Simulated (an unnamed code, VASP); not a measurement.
# One calculation of CePb, two programs

```xyz
4
Lattice="-2.3733 2.3733 5.6971 2.3733 -2.3733 5.6971 2.3733 2.3733 -5.6971" Properties=species:S:1:pos:R:3 pbc="T T T"
Ce    0.0000    0.0000    0.0000
Ce    0.0000    2.3733    2.8485
Pb    0.0000    0.0000    5.6971
Pb    2.3733    0.0000    2.8485
```

Alike in both runs: task single point; functional PBE; k mesh 8 × 8 × 8; occupations gaussian, width 0.05 eV; no spin polarisation; Hubbard terms Ce f U = 5.0 eV.

|  | VASP | unnamed code |
| --- | --- | --- |
| version | VASP 6.6.1 | unnamed code |
| potentials or method | VASP PAW PBE potentials, release 64 (Ce, Pb_d) | scalar-relativistic, plane waves, PAW |
| plane-wave cutoff (eV) | 520 | 420 |
| valence electrons in the cell | 52 | 52 |

VASP gave:

- gap on the k mesh at the Fermi level (eV): none
- pressure (GPa): -4.2
- traceless stress, the component that is largest in VASP (GPa): 0.80

Problem. Estimate the unnamed code's values.

Solution. gap on the k mesh at the Fermi level (eV): none; pressure (GPa): -3.2; traceless stress, the component that is largest in VASP (GPa): 1.16.

The programs project onto different local orbitals, so the same U acts differently, and such runs can settle in different states. A gap of «none» marks a metal or a gap that the smearing closes. The unnamed code's warnings: filled band counts differ across k points.

Spin-orbit coupling is off throughout.

Cost of the runs:

- unnamed code: 36 s of wall time on 2 threads of an Arm Neoverse V2, started by `dft run input.yaml --threads 2 --pin off --max-ram 2662MiB --backend cpu --events-out ev --progress --plain --runs-dir out`.

Each run was timed once on a shared host, so it is rough. A time includes anything else that the run computed. The unnamed code was a development build.
